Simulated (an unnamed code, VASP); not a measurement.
Sn: VASP beside the unnamed code

Contents of INCAR:

```
  ALGO = Fast
  EDIFF = 1E-6
  ENCUT = 520
  GGA = PE
  ISIF = 2
  ISMEAR = 0
  LASPH = T
  LCHARG = F
  LREAL = F
  LWAVE = F
  NBANDS = 21
  NELM = 100
  PREC = Accurate
  SIGMA = 0.15
```

KPOINTS

```
k-points
0
Gamma
  12 12 12
```

The input POSCAR:

```
Sn
1.0
    0.0000000000      2.9616100000      3.2456000000
    3.5295900000      0.0000000000      3.2456000000
    3.5295900000      2.9616100000      0.0000000000
Sn
2
Direct
    0.5000000000      0.5000000000      0.5000000000
    0.7500000000      0.7500000000      0.7500000000
```

Input for the unnamed code:

```yaml
crystal:
  lattice:
    - [0.0, 2.96161, 3.2456]
    - [3.52959, 0.0, 3.2456]
    - [3.52959, 2.96161, 0.0]
  atoms:
    - { symbol: Sn, position: [0.5, 0.5, 0.5] }
    - { symbol: Sn, position: [0.75, 0.75, 0.75] }
basis:
  ecutwfc: 420
kpoints:
  mp_grid: { grid: [12, 12, 12] }
hamiltonian:
  xc: pbe
scf:
  occupations: { method: gaussian, width: 0.15 }
output:
  forces: true
  stress: true
  eigenvalues: true
```

Change from the starting cell: strain +0.0875 x Voigt [1, -1, 0, 0, 0, 0], atoms carried along.

Alike in both runs: task single point; functional PBE; k mesh 12 × 12 × 12; occupations gaussian, width 0.15 eV; no spin polarisation.

|  | VASP | unnamed code |
| --- | --- | --- |
| version | VASP 6.6.1 | unnamed code |
| potentials or method | VASP PAW PBE potentials, release 64 (Sn_d) | scalar-relativistic, plane waves, PAW |
| plane-wave cutoff (eV) | 520 | 420 |
| valence electrons in the cell | 28 | 28 |

The unnamed code gave:

```
gap on the k mesh at the Fermi level (eV)                     : none
pressure (GPa)                                                : 3.4
traceless stress, the component that is largest in VASP (GPa) : -2.72
```

Which values does VASP return?

gap on the k mesh at the Fermi level (eV): none; pressure (GPa): 3.3; traceless stress, the component that is largest in VASP (GPa): -2.72.

A gap of «none» marks a metal or a gap that the smearing closes. The functional is the same, so the differences come from potentials, cutoffs and numerics.
